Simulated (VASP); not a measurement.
Runs of VASP 6.6.1 on GaHgS. The structure is that of space group P4/mmm (No. 123), or close to it. The cells are those of the table. The cell was generated, and may not be a known phase.

| task | cell | k mesh | gap on the mesh (eV) | pressure (GPa) | relaxed volume (Å³/atom) |
| --- | --- | --- | --- | --- | --- |
| relaxation of cell and atoms | relaxed from a = 3.969, b = 3.969, c = 4.043 Å, 3 atoms | 4 × 4 × 4 | none | 0.1 | 24.19 |
| single point | a = 3.549, b = 3.549, c = 5.869 Å, 3 atoms | 6 × 6 × 4 | none | 0.0 | - |
| relaxation of cell and atoms | relaxed from a = 3.551, b = 3.551, c = 5.770 Å, 3 atoms | 6 × 6 × 4 | none | 0.0 | 24.66 |
| single point | a = 3.551, b = 3.551, c = 5.770 Å, 3 atoms | 4 × 4 × 4 | none | (a) | - |

Alike in all rows: level PBE; potentials or basis VASP PAW PBE potentials, release 64 (Ga_d, Hg, S); no spin polarisation; cutoff (eV) 500; smearing gaussian 0.1 eV.

Task: Fill in the values left out.

Result: (a) 0.2.

Caveats: some runs use coarse meshes; spin-orbit coupling is left out, which moves the levels of the heavy elements; a cell axis changed by over 15 % at a fixed basis, so the end point is rough (at least some runs).

A k mesh can miss the band edges, and the runs leave out spin-orbit coupling on Ga, Hg.

A gap of «none» marks levels without a gap at the run's occupations.

Wall times with 3 atoms in the input: PBE single point (2 runs), 25 s each; PBE cell relaxation (2 runs), 2.9 to 4.5 min each. They ran on one MPI rank of Intel Xeon (Emerald Rapids) or Intel Xeon 8481C. Launch command: `mpirun -np 1 vasp_std > vasp.out`. Each time covers all that its run computed. The hosts were shared with other jobs, which can slow a run.
